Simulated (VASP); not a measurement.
Wanted: the native input for a VASP 6.6.1 run.

```yaml
Task: single point
Functional: r2SCAN
Potentials_or_basis: VASP PAW PBE potentials, release 64 (Ce, Ga_d, I)
Cutoff: 520 eV
k_mesh: 4 × 4 × 4
Occupations: gaussian, width 0.0481 eV
Spin: no spin polarisation
Dipole_correction: no
Further_INCAR_settings: ALGO = Normal; EDIFF = 1e-06; NBANDS = 44
```

The system is Ce3GaI3.

```
Ce Ga I
1.0
     6.05703    0.00000    0.00000
     0.00000    6.05703    0.00000
     0.00000    0.00000    6.05703
Ce Ga I
3 1 3
Direct
  0.50000 0.50000 0.00000
  0.00000 0.50000 0.50000
  0.50000 0.00000 0.50000
  0.50000 0.50000 0.50000
  0.50000 0.00000 0.00000
  0.00000 0.50000 0.00000
  0.00000 0.00000 0.50000
```

These files were run (other wordings do the same):

POSCAR

```
Ce3GaI3
1.0
    6.0570258422      0.0000000000      0.0000000000
    0.0000000000      6.0570258422      0.0000000000
    0.0000000000      0.0000000000      6.0570258422
Ce Ga I
3 1 3
Direct
    0.5000000000      0.5000000000      0.0000000000
    0.0000000000      0.5000000000      0.5000000000
    0.5000000000      0.0000000000      0.5000000000
    0.5000000000      0.5000000000      0.5000000000
    0.5000000000      0.0000000000      0.0000000000
    0.0000000000      0.5000000000      0.0000000000
    0.0000000000      0.0000000000      0.5000000000
```

INCAR.step1

```
ALGO = Normal ; EDIFF = 1E-4
ENCUT = 520 ; GGA = PE
ISMEAR = 0 ; LASPH = True
LCHARG = False ; LREAL = False
LWAVE = True ; NBANDS = 44
NELM = 100 ; PREC = Accurate
SIGMA = 0.0481
```

INCAR.step2

```
ALGO = Normal ; EDIFF = 1E-6
ENCUT = 520 ; ISIF = 2
ISMEAR = 0 ; ISTART = 1
LASPH = True ; LCHARG = False
LMIXTAU = True ; LREAL = False
LWAVE = False ; METAGGA = R2SCAN
NBANDS = 44 ; NELM = 100
PREC = Accurate ; SIGMA = 0.0481
```

KPOINTS

```
k-points
0
Gamma
  4 4 4
```

Potentials or basis: VASP PAW PBE potentials, release 64 (Ce, Ga_d, I).

Command:

```console
$ cat potpaw_PBE.64/Ce/POTCAR potpaw_PBE.64/Ga_d/POTCAR potpaw_PBE.64/I/POTCAR > POTCAR
$ cp INCAR.step1 INCAR
$ mpirun -np 1 vasp_std > vasp.out
$ cp INCAR.step2 INCAR
$ mpirun -np 1 vasp_std > vasp.out
```

Results of the run:

```
Pressure               : 4.8 GPa
Band gap on the k mesh : zero (band 35 reaches 7.16 eV, above the bottom of band 36 at 7.03 eV)
```

Caveat: the PAW data sets were made with another functional, which shifts forces and pressure a little; spin-orbit coupling is left out, which moves the levels of the heavy elements; the run has no spin polarisation; without U or exact exchange the f levels are misplaced, which can close gaps and shift moments and volumes.

Wall time 7.5 min on 1 thread of Intel(R) Xeon(R) Platinum 8375C CPU @ 2.90GHz (Ice Lake), with other jobs on the host, peak memory 0.42 GiB.
